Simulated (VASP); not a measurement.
Crystal: C.

```
C
1.0
     2.47000    0.00000    0.00000
    -1.23500    2.13908    0.00000
     0.00000    0.00000    6.79000
C
4
Cartesian
  0.0000 0.0000 0.0000
  0.0000 0.0000 3.3950
  0.0000 1.4261 0.0340
  1.2350 0.7130 3.4289
```

* Program: VASP 6.6.1
* Task: relaxation of cell and atoms
* Functional: PBE
* Dispersion: D4
* Potentials or basis: VASP PAW PBE potentials, release 64 (C)
* Cutoff: 600 eV
* k mesh: 10 × 10 × 3
* Occupations: gaussian, width 0.1 eV
* Spin: no spin polarisation

At the start: pressure -3.5 GPa; volume 8.97 Å³/atom.

Problem. How do energy, volume and symmetry change on relaxing?

Solution. Over 5 steps the energy falls by 6.0 meV/atom and the volume is 8.88 Å³/atom (-1.0 %); space group P6_3/mmc (No. 194, to 0.1 Å) before and after.

The path:
```tsv
step	energy change (eV)	largest force (eV/Å)	pressure (GPa)	volume (Å³)
1	0.0000	0.5678	-3.51	35.88
2	0.0062	0.3456	7.49	34.86
3	-0.0213	0.1393	1.51	35.40
4	-0.0204	0.1712	-2.41	35.66
5	-0.0239	0.0036	-0.32	35.52
```

Final structure:
```
CELL_PARAMETERS angstrom
2.46043 0.00000 0.00000
-1.23021 2.13079 0.00000
0.00000 0.00000 6.77493
ATOMIC_POSITIONS crystal
C 0.00000 0.00000 0.00252
C 0.00000 0.00000 0.50252
C 0.33333 0.66667 0.00248
C 0.66667 0.33333 0.50248
```

Timing: the PBE+D4 cell relaxation behind this (4 atoms in its input) needed 60 s (wall time) on one MPI rank of Intel Xeon 8481C. The command was `mpirun -np 1 vasp_std > vasp.out`. The host was shared with other jobs, which can slow a run.
